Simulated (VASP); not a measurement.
Input of a VASP 6.6.1 run:

INCAR

```
SYSTEM = SnO
ALGO = Normal
EDIFF = 1E-6
ENCUT = 1340
GGA_COMPAT = .FALSE.
ISIF = 2
ISMEAR = 0
LASPH = .TRUE.
LCHARG = .FALSE.
LREAL = .FALSE.
LWAVE = .FALSE.
NBANDS = 28
NELM = 120
PREC = Accurate
SIGMA = 0.01
```

The input KPOINTS:

```
k-points
0
G
  4 3 3
  0 0 0
```

The input POSCAR:

```
SnO
1.0
    3.3550050000      0.0000000000      0.0000000000
    0.0000000000      5.6741040000      0.0000000000
    0.0000000000      0.0000000000      4.2219700000
Sn O
2 2
Direct
   -0.0002435958      0.1998865570      0.5045042719
    0.4959029613      0.7547430979      0.0131854764
   -0.0168798116      0.8613497017      0.7303672715
    0.5072181167      0.0938843674      0.2050745507
```

Potentials or basis: VASP PAW LDA potentials, release 64 (Sn_d, O_h).

Launch:

```console
$ cat potpaw_LDA.64/Sn_d/POTCAR potpaw_LDA.64/O_h/POTCAR > POTCAR
$ mpirun -np 1 vasp_std > vasp.out
```

(1) Estimate the largest force.

(2) Predict the band gap on the k mesh.

## Answers

(1) 0.646 eV/Å.

(2) 1.81 eV (least direct gap 2.28 eV).

Caveat: the k points lie up to 0.50 Å⁻¹ apart; spin-orbit coupling is left out, which moves the levels of the heavy elements.

Cost: the LDA single point behind this (4 atoms in its input) took 76 s on one MPI rank of AMD EPYC 9R45 (Zen 5). The host was shared with other jobs, which can slow a run.
